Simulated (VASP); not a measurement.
Runs of VASP 6.6.1 on Ge. The structure is that of space group P6/mmm (No. 191), or close to it. The cells are those of the table. 

| cell | gap on the mesh (eV) | pressure (GPa) |
| --- | --- | --- |
| a = 2.812, b = 2.812, c = 2.639 Å, angles 90.0, 90.0, 120.8°, 1 atom | none | (b) |
| a = 2.597, b = 2.597, c = 2.466 Å, angles 90.0, 90.0, 120.0°, 1 atom | none | 30.3 |
| a = 2.716, b = 2.716, c = 2.556 Å, angles 90.0, 90.0, 120.4°, 1 atom | none | 10.1 |
| a = 2.553, b = 2.553, c = 2.422 Å, angles 90.0, 90.0, 119.5°, 1 atom | none | (a) |
| a = 2.646, b = 2.646, c = 2.508 Å, angles 90.0, 90.0, 120.0°, 1 atom | none | 20.2 |

Alike in all rows: task single point; level LDA; potentials or basis VASP PAW LDA potentials, release 64 (Ge_d); no spin polarisation; k mesh 12 × 12 × 11; cutoff (eV) 520; smearing fermi-dirac 0.02 eV.

Task: Estimate the missing entries.

Result: (a) 40.3; (b) 0.0.

Caveats: the cell stands under pressure (at least some runs).

A k mesh can miss the band edges, and the runs leave out spin-orbit coupling on Ge.

A gap of «none» marks levels without a gap at the run's occupations.

Time and hardware: 5 timed runs behind this (LDA single point) took 17 to 40 s of wall time each (median 38 s), on one MPI rank of Intel Xeon Platinum 8488C (Sapphire Rapids). Launch command: `mpirun -np 1 vasp_std > vasp.out`. The hosts were shared, so the times are rough.
